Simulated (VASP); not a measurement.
A run of VASP 6.6.1:

INCAR

```
ALGO = Normal ; EDIFF = 1E-7
EDIFFG = -0.04 ; ENCUT = 500
GGA = PE ; GGA_COMPAT = False
IBRION = 2 ; ISIF = 3
ISMEAR = 0 ; LASPH = True
LCHARG = False ; LREAL = False
LWAVE = False ; NELM = 120
NELMIN = 4 ; NSW = 90
PREC = Accurate ; SIGMA = 0.1
```

File KPOINTS:

```
k-points
0
Gamma
  4 4 4
```

Contents of POSCAR:

```
RbB2Ru
1.0
    3.7755262800      0.0000000000      0.0000000000
    0.0000000000      3.7755262800      0.0000000000
    0.0000000000      0.0000000000      5.0816420900
Rb B Ru
1 2 1
Direct
    0.5000000000      0.5000000000      0.5000000000
    0.0000000000      0.0000000000      0.5000000000
    0.5000000000      0.5000000000      0.0000000000
    0.0000000000      0.0000000000      0.0000000000
```

Potentials or basis: VASP PAW PBE potentials, release 64 (Rb_sv, B, Ru_pv).

Run with:

```console
$ cat potpaw_PBE.64/Rb_sv/POTCAR potpaw_PBE.64/B/POTCAR potpaw_PBE.64/Ru_pv/POTCAR > POTCAR
$ mpirun -np 1 vasp_std > vasp.out
```

Hardware: 1 thread of Intel(R) Xeon(R) Processor (Emerald Rapids), with other jobs on the host.

Problem. Estimate the wall time of this run.

Solution. Wall time 2.4 min on 1 thread of Intel(R) Xeon(R) Processor (Emerald Rapids), on a shared host, peak memory 0.2 GiB. Counts: scf iterations 105, k points 18, ion steps 9.
